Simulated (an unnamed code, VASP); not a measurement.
Two plane-wave programs on Al5Ga3N8

```
CELL_PARAMETERS angstrom
0.00000 0.00000 -5.03088
3.14417 5.44587 0.00000
3.14417 -5.44587 0.00000
ATOMIC_POSITIONS crystal
Ga 0.00000 0.16667 0.33333
Ga 0.00000 0.16667 0.83333
Ga 0.50000 0.33333 0.66667
Al 0.00000 0.66667 0.33333
Al 0.00000 0.66667 0.83333
Al 0.50000 0.33333 0.16667
Al 0.50000 0.83333 0.66667
Al 0.50000 0.83333 0.16667
N 0.62000 0.16667 0.33333
N 0.62000 0.16667 0.83333
N 0.62000 0.66667 0.33333
N 0.62000 0.66667 0.83333
N 0.12000 0.33333 0.66667
N 0.12000 0.33333 0.16667
N 0.12000 0.83333 0.66667
N 0.12000 0.83333 0.16667
```

Alike in both runs: task single point; functional PBEsol; k mesh 4 × 3 × 3; occupations gaussian, width 0.1 eV; no spin polarisation.

```csv
,VASP,unnamed code
version,VASP 6.6.1,unnamed code
potentials or method,"VASP PAW PBE potentials, release 64 (Ga_d, Al, N)","scalar-relativistic, plane waves, PAW"
plane-wave cutoff (eV),600,420
valence electrons in the cell,94,94
```

|  | VASP | unnamed code | unnamed code less VASP |
| --- | --- | --- | --- |
| gap on the k mesh at the Fermi level (eV) | 3.23 | 3.21 | -0.017 |
| least direct gap on the mesh (eV) | 3.23 | 3.21 | -0.017 |
| pressure (GPa) | 0.7 | 1.0 | +0.31 |
| rms of the force components (eV/Å) | 0.380 | 0.385 | +0.0047 |

VASP's potentials were made for PBE, not for PBEsol.

Cost of the runs:

|  | VASP | unnamed code |
| --- | --- | --- |
| wall time | not given | 7 s |
| run on | 1 core | 4 threads |
| processor | virtual AMD Turin | Arm Neoverse N1 |
| launch command | `mpirun -np 1 vasp_std > vasp.out` | `dft run input.yaml --threads 4 --pin off --max-ram 10240MiB --backend cpu --events-out ev --progress --plain --runs-dir out` |

Each time is that of a single run on a shared host, so it is rough. A time includes anything else that the run computed. The unnamed code was a development build. These times show the scale of the cost.
